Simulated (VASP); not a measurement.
Input of a VASP 6.6.1 run:

POSCAR

```
WS2
1.0
    1.5988630831      0.9231040314      6.0897309202
   -1.5988630831      0.9231040314      6.0897309202
    0.0000000000     -1.8462080628      6.0897309202
W S
1 2
Direct
    0.0000000000      0.0000000000      0.0000000000
    0.2477857051      0.2477857051      0.2477857051
    0.7522142949      0.7522142949      0.7522142949
```

File INCAR.step1:

```
PREC = Accurate
ENCUT = 520
ISMEAR = -1
SIGMA = 0.03
LREAL = False
LASPH = True
NELM = 60
NBANDS = 20
GGA = PE
ALGO = Normal
EDIFF = 1E-4
LWAVE = True
LCHARG = False
```

Contents of INCAR.step2:

```
PREC = Accurate
ENCUT = 520
EDIFF = 1E-7
ISMEAR = -1
SIGMA = 0.03
LREAL = False
LASPH = True
NELM = 60
ALGO = Normal
ISIF = 2
LWAVE = False
LCHARG = False
METAGGA = R2SCAN
LMIXTAU = True
LUSE_VDW = True
IVDW_NL = 2
BPARAM = 11.95
CPARAM = 0.0093
NBANDS = 20
ISTART = 1
```

The input KPOINTS:

```
regular mesh
0
Gamma
  10 10 10
```

Potentials or basis: VASP PAW PBE potentials, release 64 (W_sv, S).

Run with:

```console
$ cat potpaw_PBE.64/W_sv/POTCAR potpaw_PBE.64/S/POTCAR > POTCAR
$ cp INCAR.step1 INCAR
$ mpirun -np 1 vasp_std > vasp.out
$ cp INCAR.step2 INCAR
$ mpirun -np 1 vasp_std > vasp.out
```

Task: Predict the band gap on the k mesh.

Result: Zero (bands 13 and 14 overlap by 1.18 eV).

Task: Predict the largest force.

Result: 0.006 eV/Å.

Task: Estimate the pressure.

Result: 0.3 GPa.

Forces on the atoms (eV/Å):
```
W    0.000  0.000  0.000
S    0.000  0.000 -0.006
S    0.000  0.000  0.006
```

Caveat: the PAW data sets were made with another functional, which shifts forces and pressure a little; spin-orbit coupling is left out, which moves the levels of the heavy elements.

Run time: the VASP run behind this (3 atoms in its input) took 13 min of wall time on one MPI rank of Intel Xeon 6975P-C (Granite Rapids). The host was shared with other jobs.
